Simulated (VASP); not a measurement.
The system is In3Sb2As.

```
In Sb As
1.0
     3.01363    0.00000    0.00000
     0.00000   18.39457    0.00000
     0.00000    0.00000    3.01104
In Sb As
3 2 1
Direct
  0.00000 0.15999 0.90917
  0.00000 0.50000 0.84015
  0.00000 0.84001 0.90917
  0.00000 0.33014 0.88628
  0.00000 0.66986 0.88628
  0.00000 0.00000 0.81895
```

```yaml
Program: VASP 6.6.1
Task: relaxation of cell and atoms
Functional: PBE
Potentials_or_basis: VASP PAW PBE potentials, release 64 (In_d, Sb, As)
Cutoff: 600 eV
k_mesh: 12 × 2 × 12
Occupations: gaussian, width 0.1 eV
Spin: no spin polarisation
```

At the start: pressure 0.4 GPa; volume 27.82 Å³/atom.

Question: How do energy, volume and symmetry change on relaxing?

Answer: Over 22 steps the energy falls by 4.6 meV/atom and the volume is 28.02 Å³/atom (+0.7 %); space group Pmm2 (No. 25, to 0.1 Å) before and after.

Step by step:
```csv
step,energy change (eV),largest force (eV/Å),pressure (GPa),volume (Å³)
1,0.0000,0.1909,0.43,166.92
2,-0.0176,0.1842,-0.21,168.73
3,-0.0176,0.1820,-0.22,168.78
4,-0.0214,0.1450,-0.05,168.05
5,-0.0219,0.0494,0.50,166.34
6,-0.0232,0.0868,0.28,167.12
7,-0.0257,0.0405,0.22,167.64
8,-0.0264,0.0533,0.01,168.38
9,-0.0265,0.0512,-0.01,168.26
10,-0.0265,0.0500,0.01,168.19
11,-0.0265,0.0502,0.00,168.21
12,-0.0267,0.0416,-0.01,168.23
13,-0.0271,0.0173,-0.02,168.29
14,-0.0272,0.0139,-0.03,168.30
15,-0.0273,0.0127,-0.01,168.24
16,-0.0274,0.0133,0.00,168.18
17,-0.0274,0.0142,0.04,168.07
18,-0.0274,0.0173,-0.01,168.15
19,-0.0274,0.0138,0.01,168.13
20,-0.0274,0.0168,0.00,168.14
21,-0.0274,0.0164,0.00,168.14
22,-0.0275,0.0094,0.02,168.14
```

Final structure:
```xyz
6
Lattice="3.0377 0.0000 0.0000 0.0000 18.2076 0.0000 0.0000 0.0000 3.0399" Properties=species:S:1:pos:R:3 pbc="T T T"
In    0.0000    2.8556    2.7628
In    0.0000    9.1038    2.5618
In    0.0000   15.3520    2.7628
Sb    3.0377    5.9964    2.6912
Sb    0.0000   12.2112    2.6912
As    0.0000    0.0000    2.4897
```

The PBE cell relaxation behind this (6 atoms in its input) took 2.5 h of wall time on one MPI rank of virtual AMD Turin. Command: `mpirun -np 1 vasp_std > vasp.out`. The host was shared with other jobs.
